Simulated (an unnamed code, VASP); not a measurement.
# One calculation of TiO2, two programs

```
Ti O
1.0
     4.54535    0.00000    0.00000
     0.00000    5.51962    0.00000
     0.00000    0.00000    4.90920
Ti O
4 8
Direct
  0.00000 0.17299 0.75000
  0.50000 0.32701 0.25000
  0.00000 0.82701 0.25000
  0.50000 0.67299 0.75000
  0.27145 0.38172 0.91865
  0.77145 0.11828 0.08135
  0.22855 0.11828 0.41865
  0.72855 0.38172 0.58135
  0.27145 0.61828 0.41865
  0.77145 0.88172 0.58135
  0.22855 0.88172 0.91865
  0.72855 0.61828 0.08135
```

Alike in both runs: task relaxation of cell and atoms; functional RPBE; k mesh 6 × 5 × 6; occupations fermi-dirac, width 0.05 eV; no spin polarisation.

|  | VASP | unnamed code |
| --- | --- | --- |
| version | VASP 6.6.1 | unnamed code |
| potentials or method | VASP PAW PBE potentials, release 64 (Ti_sv, O) | unnamed-code PAW |
| plane-wave cutoff (eV) | 600 | 420 |
| valence electrons in the cell | 96 | 96 |

VASP gave:

* gap on the k mesh at the Fermi level, each at its own relaxed structure (eV): 2.58
* relaxed volume (Å³/atom): 10.76
* relaxed length of the cell vector where the two differ most in proportion (Å): 4.959

Estimate the unnamed code's values.

gap on the k mesh at the Fermi level, each at its own relaxed structure (eV): 2.62; relaxed volume (Å³/atom): 10.74; relaxed length of the cell vector where the two differ most in proportion (Å): 4.954.

VASP's potentials were made for PBE, not for RPBE.

Noted on the unnamed code's run: odd divisions of the mesh miss points on the zone boundary, where band edges often lie, so the gap on the mesh can be too wide; the plane-wave basis is chosen anew once the cell has moved, so the energies of steps on either side of that aren't comparable.

Cost of the runs:

- unnamed code: 78 s of wall time on 4 threads of an Arm Neoverse V1, started by `dft run input.yaml --threads 4 --pin off --max-ram 11264MiB --backend cpu --events-out ev --progress --plain --runs-dir out`.

Each run was timed once on a host shared with other jobs, which can slow it. The unnamed code's time covers its whole relaxation, of 12 steps. The unnamed code was a development build.
